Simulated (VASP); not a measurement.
Here is a VASP 6.6.1 calculation.

INCAR

```
SYSTEM = OsF3
PREC = Accurate
ENCUT = 520
EDIFF = 1E-7
ISMEAR = 0
SIGMA = 0.05
LREAL = .FALSE.
LASPH = .TRUE.
NELM = 150
ALGO = Normal
ISIF = 2
LWAVE = .FALSE.
LCHARG = .FALSE.
ISPIN = 2
MAGMOM = 0.15 0 0 0
LORBIT = 11
LMAXMIX = 4
GGA = PE
NBANDS = 26
```

Contents of KPOINTS:

```
regular mesh
0
G
  10 10 10
  0 0 0
```

POSCAR

```
OsF3
1.0
    4.0301740801      0.0000000000      0.0000000000
    0.0000000000      4.0301740801      0.0000000000
    0.0000000000      0.0000000000      4.0301740801
Os F
1 3
Direct
    0.0000000000      0.0000000000      0.0000000000
    0.5000000000      0.0000000000      0.0000000000
    0.0000000000      0.0000000000      0.5000000000
    0.0000000000      0.5000000000      0.0000000000
```

Potentials or basis: VASP PAW PBE potentials, release 64 (Os, F).

Command:

```console
$ cat potpaw_PBE.64/Os/POTCAR potpaw_PBE.64/F/POTCAR > POTCAR
$ mpirun -np 1 vasp_std > vasp.out
```

Q: Predict the site moments.

A: Os +0.21; F +0.01 μB.

Q: Predict the pressure.

A: 0.9 GPa.

Caveat: a moment this small can come from the mesh or the smearing.

Time and hardware: the PBE single point behind this (4 atoms in its input) took 2.9 min (wall time) on one MPI rank of Intel Xeon 8481C. The host was shared, so the time is rough.
